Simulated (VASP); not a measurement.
A run of VASP 6.6.1 is set up as follows.

INCAR

```
SYSTEM = CmTe
ALGO = Normal
EDIFF = 1E-7
ENCUT = 520
GGA = PE
ISIF = 2
ISMEAR = 0
ISPIN = 2
LASPH = .True.
LCHARG = .False.
LMAXMIX = 6
LORBIT = 11
LREAL = .False.
LWAVE = .False.
MAGMOM = 7 7 0 0
NBANDS = 36
NELM = 150
PREC = Accurate
SIGMA = 0.05
```

Contents of KPOINTS:

```
k-points
0
Gamma
  4 4 4
  0 0 0
```

The input POSCAR:

```
CmTe
1.0
    4.9645492008      0.0000000000      0.0000000000
   -2.4822746005      4.2994257262      0.0000000000
    0.0000000000      0.0000000000      8.1307853563
Cm Te
2 2
Direct
    0.6666666667      0.3333333333      0.0000000000
    0.3333333333      0.6666666667      0.5000000000
    0.6666666667      0.3333333333      0.6252000000
    0.3333333333      0.6666666667      0.1252000000
```

Potentials or basis: VASP PAW PBE potentials, release 64 (Cm, Te).

Run with:

```sh
$ cat potpaw_PBE.64/Cm/POTCAR potpaw_PBE.64/Te/POTCAR > POTCAR
$ mpirun -np 1 vasp_std > vasp.out
```

What does it give for the site moments?

Cm +6.81; Te -0.06 μB.

Predict the pressure.

0.5 GPa.

What does it give for the net moment?

14.92 μB per cell.

Stress tensor (GPa, compression positive):
```
0.36 0.00 0.00
0.00 0.36 0.00
0.00 0.00 0.74
```

Caveat: the k points lie up to 0.37 Å⁻¹ apart; the magnetic or orbital state may not be the lowest.

Timing: the PBE single point behind this (4 atoms in its input) took 6.9 min of wall time on one MPI rank of Intel Xeon 6975P-C (Granite Rapids). The host was shared, so the time is rough.
